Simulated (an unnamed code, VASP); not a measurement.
**One calculation of HfO2, two programs**

```xyz
12
Lattice="5.1090 0.0000 -0.0156 0.0000 5.1592 0.0000 -0.8731 0.0000 5.2258" Properties=species:S:1:pos:R:3 pbc="T T T"
Hf    1.2269    0.2213    1.0846
Hf    3.4456    2.8009    1.5127
Hf    3.0090    4.9380    4.1255
Hf    0.7903    2.3583    3.6975
O     1.8786    3.9066    2.4837
O     2.7938    1.3270    0.1135
O     2.3573    1.2526    2.7264
O     1.4421    3.8322    5.0966
O     0.0387    1.6954    1.8199
O     4.6337    4.2750    0.7773
O     4.1972    3.4639    3.3902
O    -0.3978    0.8842    4.4328
```

Alike in both runs: task single point; functional PBE; k mesh 4 × 4 × 4; no spin polarisation.

```csv
,VASP,unnamed code
version,VASP 6.6.1,unnamed code
potentials or method,"VASP PAW PBE potentials, release 64 (Hf_pv, O)","plane waves, PAW"
plane-wave cutoff (eV),520,420
occupations,"gaussian, width 0.01 eV",fixed
valence electrons in the cell,88,152
```

The unnamed code gave:

* gap on the k mesh at the Fermi level (eV): 4.14
* pressure (GPa): 7.5
* traceless stress, the component that is largest in VASP (GPa): -0.28
* rms of the force components (eV/Å): 0.088

Estimate VASP's values.

gap on the k mesh at the Fermi level (eV): 4.10; pressure (GPa): 4.3; traceless stress, the component that is largest in VASP (GPa): -0.31; rms of the force components (eV/Å): 0.055.

Atom by atom the forces differ by 0.035 eV/Å (rms over components). VASP's potentials hold 88 valence electrons a cell and the unnamed code's 152, so a difference there can come from the potentials and not from the codes.

Neither program's run includes spin-orbit coupling.

Cost of the runs:

- unnamed code: 14 s of wall time on 2 threads of an Arm Neoverse V1, started by `dft run input.yaml --threads 2 --pin off --max-ram 3686MiB --backend cpu --events-out ev --progress --plain --runs-dir out`.

Each time is that of a single run on a host shared with other jobs, which can slow it. A run may also have computed things that aren't shown. The unnamed code was a development build. These times show the scale of the cost.
